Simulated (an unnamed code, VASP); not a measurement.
Two plane-wave programs on Pt

INCAR

```
ALGO = Fast
EDIFF = 1E-6
ENCUT = 520
ISIF = 2
ISMEAR = 0
LASPH = True
LCHARG = True
LELF = True
LREAL = False
LVHAR = True
LWAVE = False
NBANDS = 11
NELM = 100
PREC = Accurate
SIGMA = 0.15
```

File KPOINTS:

```
k-points
0
Gamma
  22 22 22
```

Contents of POSCAR:

```
Pt
1.0
    0.0000000000      1.9467672884      1.9467672884
    1.9467672884      0.0000000000      1.9467672884
    1.9467672884      1.9467672884      0.0000000000
Pt
1
Direct
    0.0000000000      0.0000000000      0.0000000000
```

Input for the unnamed code:

```yaml
crystal:
  lattice:
    - [0.0, 1.9467672884, 1.9467672884]
    - [1.9467672884, 0.0, 1.9467672884]
    - [1.9467672884, 1.9467672884, 0.0]
  atoms:
    - { symbol: Pt, position: [0.0, 0.0, 0.0] }
basis:
  ecutwfc: 420
kpoints:
  mp_grid: { grid: [22, 22, 22] }
hamiltonian:
  xc: lda
  pseudopotentials: { kind: paw, paw: { folder: soft_1 } }
scf:
  occupations: { method: gaussian, width: 0.15 }
output:
  forces: true
  stress: true
  eigenvalues: true
  write_density: true
  write_potential: true
  elf: true
  volumetric_format: npy
```

Alike in both runs: task single point; functional LDA; k mesh 22 × 22 × 22; occupations gaussian, width 0.15 eV; no spin polarisation.

```csv
,VASP,unnamed code
version,VASP 6.6.1,unnamed code
potentials or method,"VASP PAW LDA potentials, release 64 (Pt), cutoff 520 eV","scalar-relativistic, plane waves, PAW"
valence electrons in the cell,10,18
```

|  | VASP | unnamed code | unnamed code less VASP |
| --- | --- | --- | --- |
| gap on the k mesh at the Fermi level (eV) | none | none | - |
| pressure (GPa) | 0.9 | 0.1 | -0.84 |

LDA's correlation is that of Perdew and Zunger in VASP and of Perdew and Wang (1992) in the unnamed code. A gap of «none» marks a metal or a gap that the smearing closes. VASP's potentials hold 10 valence electrons a cell and the unnamed code's 18, so a difference there can come from the potentials and not from the codes.

Spin-orbit coupling is off throughout.

Run times:

- unnamed code: 2.6 s of wall time on 1 thread of an Intel Xeon 6975P-C (Granite Rapids), started by `dft run input.yaml --threads 1 --pin off --max-ram 2048MiB --backend cpu --events-out ev --progress --plain --runs-dir out`.

Each run was timed once on a host shared with other jobs, which can slow it. A time includes anything else that the run computed. The unnamed code was a development build. These times show the scale of the cost.
